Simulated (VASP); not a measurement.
Set up this calculation in VASP 6.6.1, as the native input.

```yaml
Task: single point
Functional: PBE
Potentials_or_basis: VASP PAW PBE potentials, release 64 (Si)
Cutoff: 520 eV
k_mesh: 8 × 8 × 3
Occupations: gaussian, width 0.05 eV
Spin: no spin polarisation
Dipole_correction: no
Further_INCAR_settings: ALGO = Normal; EDIFF = 1e-07; NBANDS = 21; ISYM = 0
```

The structure of Si lies in POSCAR:

```
Si
1.0
    2.7348811930     -2.7348811930      0.0000000000
    2.7348811930      0.0000000000     -2.7348811930
    9.1162706434      3.6465082574      3.6465082574
Si
6
Direct
    0.3055777778      0.3055777778      0.5416333333
    0.8611333333     -0.1388666667      0.2083000000
   -0.2499777778     -0.2499777778      0.8749666667
    0.1389111111      0.1389111111      0.7916333333
    0.6944666667      0.6944666667      0.4583000000
    0.2500222222      0.2500222222      0.1249666667
```

This cell differs from its parent crystal: the part above a cut slid along it.

The input as run:

INCAR

```
PREC = Accurate
ENCUT = 520
EDIFF = 1E-7
ISMEAR = 0
SIGMA = 0.05
LREAL = False
LASPH = True
NELM = 60
ALGO = Normal
ISIF = 2
LWAVE = False
LCHARG = False
GGA = PE
ISYM = 0
NBANDS = 21
```

KPOINTS

```
Automatic mesh
0
Gamma
  8 8 3
```

Potentials or basis: VASP PAW PBE potentials, release 64 (Si).

Launch:

```bash
$ cat potpaw_PBE.64/Si/POTCAR > POTCAR
$ mpirun -np 1 vasp_std > vasp.out
```

It gave:

The pressure is -1.9 GPa, the largest force is 0.220 eV/Å and the band gap on the k mesh is zero (bands 12 and 13 overlap by 1.12 eV).

Caveat: the cell differs from its parent crystal (the part above a cut slid along it).

Run time: 2.3 min on 1 thread of Intel(R) Xeon(R) 6975P-C (Granite Rapids), with other jobs on the host, peak memory 0.35 GiB.
